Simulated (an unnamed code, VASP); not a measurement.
## Two plane-wave programs on SnPb3Se4

The input INCAR:

```
SYSTEM = SnPb3Se4
ALGO = Normal
EDIFF = 1E-6
EDIFFG = -0.01
ENCUT = 600
GGA = PE
IBRION = 2
ISIF = 3
ISMEAR = 0
LASPH = .TRUE.
LCHARG = .FALSE.
LREAL = .FALSE.
LWAVE = .FALSE.
NELM = 60
NSW = 100
PREC = Accurate
SIGMA = 0.1
```

Contents of KPOINTS:

```
k-points
0
G
  6 6 6
  0 0 0
```

File POSCAR:

```
SnPb3Se4
1.0
    6.1821003000      0.0000000000      0.0000000000
    0.0000000000      6.1821003000      0.0000000000
    0.0000000000      0.0000000000      6.1821003000
Sn Pb Se
1 3 4
Direct
    0.0000000000      0.0000000000      0.0000000000
    0.5000000000      0.0000000000      0.5000000000
    0.0000000000      0.5000000000      0.5000000000
    0.5000000000      0.5000000000      0.0000000000
    0.5000000000      0.5000000000      0.5000000000
    0.0000000000      0.5000000000      0.0000000000
    0.5000000000      0.0000000000      0.0000000000
    0.0000000000      0.0000000000      0.5000000000
```

Input for the unnamed code:

```yaml
crystal:
  lattice:
    - [6.1821003, 0.0, 0.0]
    - [0.0, 6.1821003, 0.0]
    - [0.0, 0.0, 6.1821003]
  atoms:
    - { symbol: Sn, position: [0.0, 0.0, 0.0] }
    - { symbol: Pb, position: [0.5, 0.0, 0.5] }
    - { symbol: Pb, position: [0.0, 0.5, 0.5] }
    - { symbol: Pb, position: [0.5, 0.5, 0.0] }
    - { symbol: Se, position: [0.5, 0.5, 0.5] }
    - { symbol: Se, position: [0.0, 0.5, 0.0] }
    - { symbol: Se, position: [0.5, 0.0, 0.0] }
    - { symbol: Se, position: [0.0, 0.0, 0.5] }
basis:
  ecutwfc: 420
kpoints:
  mp_grid: { grid: [6, 6, 6] }
hamiltonian:
  xc: pbe
scf:
  occupations: { method: gaussian, width: 0.1 }
output:
  forces: true
  stress: true
  eigenvalues: true
relax:
  adjacent_minimum: "off"
  f_tol: 0.01
  max_steps: 80
  cell: { stress_tol: 0.05 }
```

Alike in both runs: task relaxation of cell and atoms; functional PBE; k mesh 6 × 6 × 6; occupations gaussian, width 0.1 eV; no spin polarisation.

|  | VASP | unnamed code |
| --- | --- | --- |
| version | VASP 6.6.1 | unnamed code |
| potentials or method | VASP PAW PBE potentials, release 64 (Sn_d, Pb_d, Se) | scalar-relativistic, plane waves, PAW |
| plane-wave cutoff (eV) | 600 | 420 |
| valence electrons in the cell | 80 | 120 |

```tsv
	VASP	unnamed code	unnamed code less VASP
gap on the k mesh at the Fermi level, each at its own relaxed structure (eV)	none	none	-
relaxed volume (Å³/atom)	29.53	29.53	0.000
relaxed length of the cell vector where the two differ most in proportion (Å)	6.182	6.182	0.0000
```

A gap of «none» marks a metal or a gap that the smearing closes. VASP's potentials hold 80 valence electrons a cell and the unnamed code's 120, so a difference there can come from the potentials and not from the codes.

Neither program's run includes spin-orbit coupling. Noted on VASP's run: the relaxation stopped at its first step, so nothing moved.

Time and hardware:

- unnamed code: 4 s of wall time on 4 threads of an AMD EPYC 9R45 (Zen 5), started by `dft run input.yaml --threads 4 --pin off --max-ram 8192MiB --backend cpu --events-out ev --progress --plain --runs-dir out`.

Each run was timed once on a shared host, so it is rough. The unnamed code's time covers its whole relaxation, of 2 steps. The unnamed code was a development build. These times show the scale of the cost.
